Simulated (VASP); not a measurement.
Input of a VASP 6.6.1 run:

The input INCAR:

```
SYSTEM = BRu4
ALGO     = Normal         ! electronic algorithm
EDIFF    = 1E-6           ! SCF threshold, eV
ENCUT    = 500            ! plane-wave cutoff, eV
GGA      = PE             ! functional
GGA_COMPAT= .FALSE.      
ISIF     = 2              ! what is computed and relaxed
ISMEAR   = 0              ! smearing method
LASPH    = .TRUE.         ! aspherical terms in the spheres
LCHARG   = .TRUE.         ! write CHGCAR
LELF     = .TRUE.         ! ELF
LREAL    = .FALSE.        ! projectors in reciprocal space
LVHAR    = .TRUE.       
LWAVE    = .FALSE.        ! write WAVECAR
NBANDS   = 38             ! bands
NELM     = 120            ! most SCF steps
PREC     = Accurate       ! precision mode
SIGMA    = 0.2            ! smearing width, eV
```

Contents of KPOINTS:

```
k-points
0
G
  5 5 5
  0 0 0
```

The input POSCAR:

```
BRu4
1.0
    0.0000000000      3.4956507901      3.4956507901
    3.4956507901      0.0000000000      3.4956507901
    3.4956507901      3.4956507901      0.0000000000
B Ru
1 4
Direct
    0.5000000000      0.5000000000      0.5000000000
    0.8746287287      0.8746287287      0.8746287287
    0.8746287287      0.8746287287      0.3761138140
    0.8746287287      0.3761138140      0.8746287287
    0.3761138140      0.8746287287      0.8746287287
```

Potentials or basis: VASP PAW PBE potentials, release 64 (B, Ru_pv).

Run with:

```sh
$ cat potpaw_PBE.64/B/POTCAR potpaw_PBE.64/Ru_pv/POTCAR > POTCAR
$ mpirun -np 1 vasp_std > vasp.out
```

(1) Estimate the band gap on the k mesh.

(2) Estimate the largest force.

(3) Estimate the pressure.

## Answers

(1) zero (an odd number of electrons rules out a gap without spin polarisation).

(2) 0.015 eV/Å.

(3) 0.7 GPa.

Cost: the PBE single point behind this (5 atoms in its input) took 79 s of wall time on one MPI rank of Intel Xeon 8481C. The host was shared with other jobs.
